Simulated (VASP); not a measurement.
Crystal: Cu3Sn.

```
Cu Sn
1.0
     5.50679    0.00000    0.00000
    -2.75340    4.76902    0.00000
     0.00000    0.00000    4.27269
Cu Sn
6 2
Direct
  0.15577 0.84423 0.75000
  0.31155 0.15577 0.25000
  0.84423 0.68845 0.25000
  0.15577 0.31155 0.75000
  0.68845 0.84423 0.75000
  0.84423 0.15577 0.25000
  0.33333 0.66667 0.25000
  0.66667 0.33333 0.75000
```

```yaml
Program: VASP 6.6.1
Task: relaxation of cell and atoms
Functional: LDA
Potentials_or_basis: VASP PAW LDA potentials, release 64 (Cu, Sn_d)
Cutoff: 600 eV
k_mesh: 9 × 9 × 8
Occupations: gaussian, width 0.1 eV
Spin: no spin polarisation
```

At the start: pressure -6.1 GPa; volume 14.03 Å³/atom.

Problem. Where does the relaxation end?

Solution. Over 9 steps the energy falls by 12.1 meV/atom and the volume is 13.41 Å³/atom (-4.4 %); space group P6_3/mmc (No. 194, to 0.1 Å) before and after.

Step by step:
| step | energy change (eV) | largest force (eV/Å) | pressure (GPa) | volume (Å³) |
| --- | --- | --- | --- | --- |
| 1 | 0.0000 | 0.0972 | -6.07 | 112.21 |
| 2 | -0.0419 | 0.0711 | 5.12 | 103.80 |
| 3 | -0.0966 | 0.0079 | -0.12 | 107.32 |
| 4 | -0.0966 | 0.0059 | 0.09 | 107.22 |
| 5 | -0.0966 | 0.0062 | -0.12 | 107.33 |
| 6 | -0.0966 | 0.0064 | -0.03 | 107.27 |
| 7 | -0.0966 | 0.0047 | -0.04 | 107.27 |
| 8 | -0.0966 | 0.0023 | -0.03 | 107.27 |
| 9 | -0.0966 | 0.0009 | 0.00 | 107.27 |

Final structure:
```xyz
8
Lattice="5.4298 0.0000 0.0000 -2.7149 4.7023 0.0000 0.0000 0.0000 4.2011" Properties=species:S:1:pos:R:3 pbc="T T T"
Cu   -1.4494    3.9717    3.1508
Cu    1.2655    0.7307    1.0503
Cu    2.7149    3.2410    1.0503
Cu    0.0000    1.4613    3.1508
Cu    1.4494    3.9717    3.1508
Cu    4.1643    0.7307    1.0503
Sn    0.0000    3.1349    1.0503
Sn    2.7149    1.5674    3.1508
```

The LDA cell relaxation behind this (8 atoms in its input) took 40 min of wall time on one MPI rank of Intel Xeon Platinum 8488C (Sapphire Rapids). Command: `mpirun -np 1 vasp_std > vasp.out`. The host was shared with other jobs.
